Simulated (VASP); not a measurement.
# InSe (P-1) in VASP: single point with PBE+D3(BJ)

Aim: the single point of InSe with PBE+D3(BJ).

Everything below comes from runs of VASP 6.6.1. Logs are shortened: lines on timing, memory, paths and dates and some standing lists are left out, and cuts for length are marked.

**1. The cell of the first run**

The typed cell holds 8 atoms: a = 4.032 Å, b = 4.032 Å, c = 16.782 Å, α = 88.62°, β = 87.25°, γ = 60.00°.

**2. Single point, PBE+D3(BJ) (the part above a cut slid along it)**

INCAR

```
SYSTEM = InSe
PREC     = Accurate       ! precision mode
ENCUT    = 520            ! plane-wave cutoff, eV
EDIFF    = 1E-6           ! SCF threshold, eV
ISMEAR   = 0              ! smearing method
SIGMA    = 0.03           ! smearing width, eV
LREAL    = .False.        ! projectors in reciprocal space
LASPH    = .True.         ! aspherical terms in the spheres
NELM     = 60             ! most SCF steps
ALGO     = Normal         ! electronic algorithm
ISIF     = 2              ! what is computed and relaxed
LWAVE    = .False.        ! write WAVECAR
LCHARG   = .False.        ! write CHGCAR
GGA      = PE             ! functional
IVDW     = 12             ! dispersion correction
NBANDS   = 48             ! bands
```

KPOINTS

```
Automatic mesh
0
Gamma
  9 9 2
  0 0 0
```

POSCAR

```
InSe
1.0
   -4.0317714892      0.0000000000      0.0000000000
   -2.0158857446     -3.4916165319      0.0000000000
   -0.8063542978      0.0000000000     16.7623717322
In Se
4 4
Direct
    0.3000016943      0.3333333333      0.1666581952
    0.5333350276      0.6666666667      0.6666581952
    0.2666649724      0.3333333333      0.3333418048
    0.4999983057      0.6666666667      0.8333418048
    0.2153591064      0.3333333333      0.5898711349
    0.6486924397      0.6666666667      0.0898711349
    0.1513075603      0.3333333333      0.9101288651
    0.5846408936      0.6666666667      0.4101288651
```

Potentials or basis: VASP PAW PBE potentials, release 64 (In_d, Se).

Started as:

```bash
$ cat potpaw_PBE.64/In_d/POTCAR potpaw_PBE.64/Se/POTCAR > POTCAR
$ mpirun -np 1 vasp_std > vasp.out
```

OUTCAR:

```text
SYSTEM = InSe
   PREC = Accurate
   ENCUT = 520
   EDIFF = 1E-6
   ISMEAR = 0
   LREAL = .False.
   LASPH = .True.
   NELM = 60
   ISIF = 2
   GGA = PE
   IVDW = 12
 IVDW          = 12

 ion  position               nearest neighbor table
   1  0.300  0.333  0.167-   6 2.66   6 2.66   6 2.66   3 2.79
   2  0.533  0.667  0.667-   5 2.66   5 2.66   5 2.66   4 2.79
   3  0.267  0.333  0.333-   8 2.66   8 2.66   8 2.66   1 2.79
   4  0.500  0.667  0.833-   7 2.66   7 2.66   7 2.66   2 2.79
   5  0.215  0.333  0.590-   2 2.66   2 2.66   2 2.66
   6  0.649  0.667  0.090-   1 2.66   1 2.66   1 2.66
   7  0.151  0.333  0.910-   4 2.66   4 2.66   4 2.66
   8  0.585  0.667  0.410-   3 2.66   3 2.66   3 2.66

  LATTYP: Found a base centered monoclinic cell.
 ALAT       =     4.0317714892
 B/A-ratio  =     1.7320508076
 C/A-ratio  =     4.1623776090
 COS(beta)  =    -0.0480494609

  Lattice vectors:

 A1 = (   2.0158857446,  -3.4916165319,   0.0000000000)
 A2 = (   2.0158857446,   3.4916165319,   0.0000000000)
 A3 = (  -0.8063542978,   0.0000000000,  16.7623717322)

Analysis of symmetry for initial positions (statically):
=====================================================================
 Subroutine PRICEL returns:
 Original cell was already a primitive cell.

 Routine SETGRP: Setting up the symmetry group for a
 base centered monoclinic supercell.

 Subroutine GETGRP returns: Found  2 space group operations
 (whereof  1 operations were pure point group operations)
 out of a pool of  4 trial point group operations.

The static configuration has the point symmetry C_1 .
 The point group associated with its full space group is S_2 .

Analysis of symmetry for dynamics (positions and initial velocities):
=====================================================================
 Subroutine PRICEL returns:
 Original cell was already a primitive cell.

 Routine SETGRP: Setting up the symmetry group for a
 base centered monoclinic supercell.

 Subroutine GETGRP returns: Found  2 space group operations
 (whereof  1 operations were pure point group operations)
 out of a pool of  4 trial point group operations.

The dynamic configuration has the point symmetry C_1 .
 The point group associated with its full space group is S_2 .

 Subroutine INISYM returns: Found  2 space group operations
 (whereof  1 operations are pure point group operations),
 and found     1 'primitive' translations

----------------------------------------------------------------------------------------

                                     Primitive cell

  volume of cell :     235.9706

  direct lattice vectors                    reciprocal lattice vectors
    -4.031771489  0.000000000  0.000000000    -0.248029930  0.143200147 -0.011931486
    -2.015885745 -3.491616532  0.000000000     0.000000000 -0.286400294  0.000000000
    -0.806354298  0.000000000 16.762371732     0.000000000  0.000000000  0.059657429

  length of vectors
     4.031771489  4.031771489 16.781755371     0.286648720  0.286400294  0.059657429

  position of ions in fractional coordinates (direct lattice)
     0.300001694  0.333333333  0.166658195
     0.533335028  0.666666667  0.666658195
     0.266664972  0.333333333  0.333341805
     0.499998306  0.666666667  0.833341805
     0.215359106  0.333333333  0.589871135
     0.648692440  0.666666667  0.089871135
     0.151307560  0.333333333  0.910128865
     0.584640894  0.666666667  0.410128865

  ion indices of the primitive-cell ions
   primitive index   ion index
                 1           1
                 2           2
                 3           3
                 4           4
                 5           5
                 6           6
                 7           7
                 8           8

----------------------------------------------------------------------------------------

 KPOINTS: Automatic mesh

Automatic generation of k-mesh.
 Grid dimensions read from file:
 generate k-points for:    9    9    2

 Generating k-lattice:

  Cartesian coordinates                     Fractional coordinates (reciprocal lattice)
    -0.027558881  0.015911127 -0.001325721     0.111111111 -0.000000000  0.000000000
     0.000000000 -0.031822255  0.000000000     0.000000000  0.111111111  0.000000000
     0.000000000  0.000000000  0.029828714     0.000000000  0.000000000  0.500000000

  Length of vectors
     0.031849858  0.031822255  0.029828714

  Shift w.r.t. Gamma in fractional coordinates (k-lattice)
     0.000000000  0.000000000  0.000000000

 Subroutine IBZKPT returns following result:
 ===========================================

 Found     82 irreducible k-points:

 Following reciprocal coordinates:
            Coordinates               Weight
  0.000000  0.000000  0.000000      1.000000
  0.111111  0.000000 -0.000000      2.000000
 -0.111111 -0.111111  0.000000      2.000000
  0.222222 -0.000000 -0.000000      2.000000
 -0.222222 -0.222222  0.000000      2.000000
  0.333333 -0.000000 -0.000000      2.000000
[... 16 lines left out ...]
  0.111111  0.222222 -0.000000      2.000000
  0.000000  0.222222  0.000000      2.000000
 [... further k-points ...]
   k-points           NKPTS =     82   k-points in BZ     NKDIM =     82   number of bands    NBANDS=     48
   number of dos      NEDOS =    301   number of ions     NIONS =      8
   total plane-waves  NPLWV = 113400
   dimension x,y,z NGX =    30 NGY =   30 NGZ =  126
   dimension x,y,z NGXF=    60 NGYF=   60 NGZF=  252
   ions per type =               4   4
   NGX,Y,Z   is equivalent  to a cutoff of  12.37, 12.37, 12.48 a.u.
   NGXF,Y,Z  is equivalent  to a cutoff of  24.74, 24.74, 24.96 a.u.
 SYSTEM =  InSe
   PREC   = accura    normal or accurate (medium, high low for compatibility)
   ISTART =      0    job   : 0-new  1-cont  2-samecut
   ICHARG =      2    charge: 1-file 2-atom 10-const
   ISPIN  =      1    spin polarized calculation?
   LNONCOLLINEAR =      F non collinear calculations
   LSORBIT =      F    spin-orbit coupling
   LASPH  =      T    aspherical Exc in radial PAW
   ENCUT  =  520.0 eV  38.22 Ry    6.18 a.u.   7.50  7.50 31.20*2*pi/ulx,y,z
   NELM   =     60;   NELMIN=  2; NELMDL= -5     # of ELM steps
   EDIFF  = 0.1E-05   stopping-criterion for ELM
   LREAL  =      F    real-space projection
   EDIFFG = 0.1E-04   stopping-criterion for IOM
   NSW    =      0    number of steps for IOM
   IBRION =     -1    ionic relax: 0-MD 1-quasi-New 2-CG
   NFREE  =      0    steps in history (QN), initial steepest desc. (CG)
   ISIF   =      2    stress and relaxation
   ISYM   =      2    0-nonsym 1-usesym 2-fastsym
   POTIM  = 0.5000    time-step for ionic-motion
   TEBEG  =    0.0;   TEEND  =   0.0 temperature during run
   PSTRESS=    0.0 pullay stress
   NELECT =      76.0000    total number of electrons
   NUPDOWN=      -1.0000    fix difference up-down
   EMIN   =  10.00;   EMAX   =-10.00  energy-range for DOS
   EFERMI =   0.00;   METHOD = LEGACY
   ISMEAR =     0;   SIGMA  =   0.03  broadening in eV -4-tet -1-fermi 0-gaus
   EFERMI_NEDOS =   21; number of points for ismear=-14 and -15
   IALGO  =     38    algorithm
   IMIX   =      4    mixing-type and parameters
     AMIX     =   0.40;   BMIX     =  1.00
     AMIX_MAG =   1.60;   BMIX_MAG =  1.00
  volume/ion in A,a.u.               =      29.50       199.05
  Fermi-wavevector in a.u.,A,eV,Ry     =   1.122174  2.120601 17.133458  1.259274
  Thomas-Fermi vector in A             =   2.258832
   LORBIT       =      0    0 simple, 1 ext, 2 COOP (PROOUT), +10 PAW based schemes
   GGA     = PE    functional components
   LHFCALC =     F    Hartree Fock is set to
   AEXX    =    0.0000 exact exchange contribution
   IVDW    =    12    specifies the selected vdW correction
   LEPSILON=     F    determine dielectric tensor
   LRPA    =     F    only Hartree local field effects (RPA)
 non-spin polarized calculation
 Gauss-broadening in eV      SIGMA  =   0.03
  energy-cutoff  :      520.00
  volume of cell :      235.97
 maximum number of plane-waves:      6394
 NGX is ok and might be reduce to    30

 number of electron      76.0000025 magnetization

 Free energy of the ion-electron system (eV)
  ---------------------------------------------------
  ext. energy  EPLUGINS =         0.00000000
  ---------------------------------------------------
  free energy    TOTEN  =       -28.28832366 eV

  energy without entropy =      -28.28832366  energy(sigma->0) =      -28.28832366

 E-fermi :   4.2246     XC(G=0):  -8.8725

 val. band max:        4.0765042172   @ k =   0.0000   0.0000   0.0000
 cond. band min:       4.3747703745   @ k =   0.0000   0.0000   0.0000
 fundamental gap:      0.2982661573
 Fermi energy:         4.2245868419

 k-point     1 :       0.0000    0.0000    0.0000
  band No.  band energies     occupation
      1     -10.7670      2.00000
      2     -10.7665      2.00000
      3     -10.5825      2.00000
      4     -10.5823      2.00000
      5     -10.5815      2.00000
      6     -10.5811      2.00000
[... 40 lines left out ...]
     47       9.1734      0.00000
     48       9.4553      0.00000

 k-point     2 :       0.1111    0.0000   -0.0000
  band No.  band energies     occupation
      1     -10.7667      2.00000
      2     -10.7661      2.00000
      3     -10.6261      2.00000
      4     -10.6199      2.00000
      5     -10.5798      2.00000
      6     -10.5795      2.00000
[... 40 lines left out ...]
     47       8.8349      0.00000
     48       9.2066      0.00000

 k-point     3 :      -0.1111   -0.1111    0.0000
  band No.  band energies     occupation
      1     -10.7666      2.00000
      2     -10.7662      2.00000
      3     -10.6259      2.00000
      4     -10.6194      2.00000
      5     -10.5803      2.00000
      6     -10.5799      2.00000
[... 1060 lines left out ...]
     47       8.5321      0.00000
     48       8.8933      0.00000

 k-point    24 :       0.0000    0.2222    0.0000
  band No.  band energies     occupation
      1     -10.7822      2.00000
      2     -10.7788      2.00000
      3     -10.6951      2.00000
      4     -10.6854      2.00000
      5     -10.6473      2.00000
      6     -10.6334      2.00000
[... 40 lines left out ...]
     47       8.5842      0.00000
     48       8.6327      0.00000

 [... further k-points ...]

------------------------ aborting loop because EDIFF is reached ----------------------------------------

 Edisp (eV)   -2.37379

 E8    (eV) :    -1.0875

  FORCE on cell =-STRESS in cart. coord.  units (eV):
  Direction    XX          YY          ZZ          XY          YZ          ZX
  --------------------------------------------------------------------------------------
  -------------------------------------------------------------------------------------
  Total       0.07646     0.11599     0.37508    -0.19049    -0.22075     0.27661
  in kB       0.51917     0.78756     2.54667    -1.29335    -1.49883     1.87814
  external pressure =        1.28 kB  Pullay stress =        0.00 kB

 VOLUME and BASIS-vectors are now :
 -----------------------------------------------------------------------------
  energy-cutoff  :      520.00
  volume of cell :      235.97
      direct lattice vectors                 reciprocal lattice vectors
    -4.031771489  0.000000000  0.000000000    -0.248029930  0.143200147 -0.011931486
    -2.015885745 -3.491616532  0.000000000     0.000000000 -0.286400294  0.000000000
    -0.806354298  0.000000000 16.762371732     0.000000000  0.000000000  0.059657429

 POSITION                                       TOTAL-FORCE (eV/Angst)
 -----------------------------------------------------------------------------------
     -2.01589     -1.16387      2.79359         0.007653      0.007999      0.041017
     -4.03177     -2.32774     11.17477        -0.002734      0.004012      0.012965
     -2.01589     -1.16387      5.58760         0.002734     -0.004012     -0.012965
     -4.03177     -2.32774     13.96879        -0.007653     -0.007999     -0.041017
     -2.01589     -1.16387      9.88764        -0.001411      0.001766     -0.012818
     -4.03177     -2.32774      1.50645         0.062648     -0.066506      0.041460
     -2.01589     -1.16387     15.25592        -0.062648      0.066506     -0.041460
     -4.03177     -2.32774      6.87473         0.001411     -0.001766      0.012818
 -----------------------------------------------------------------------------------
    total drift:                                0.000000     -0.000000      0.000000

  FREE ENERGIE OF THE ION-ELECTRON SYSTEM (eV)
  ---------------------------------------------------
  free  energy   TOTEN  =       -30.6621100307 eV

  energy  without entropy=      -30.6621100307  energy(sigma->0) =      -30.66211003
```

It took 16 min on 1 thread of Oxide Virtual Turin-like, shared host; peak memory 0.78 GiB.

Results:

```
Free energy                : -30.6621 eV
Pressure                   : 0.1 GPa
Largest force              : 0.100 eV/Å
Band gap on the k mesh     : 0.30 eV
Dispersion energy per atom : -0.297 eV
```

Forces on the atoms (eV/Å):
```
In   0.008  0.008  0.041
In  -0.003  0.004  0.013
In   0.003 -0.004 -0.013
In  -0.008 -0.008 -0.041
Se  -0.001  0.002 -0.013
Se   0.063 -0.067  0.041
Se  -0.063  0.067 -0.041
Se   0.001 -0.002  0.013
```

Caveat: the cell differs from its parent crystal (the part above a cut slid along it); spin-orbit coupling is left out, which moves the levels of the heavy elements.
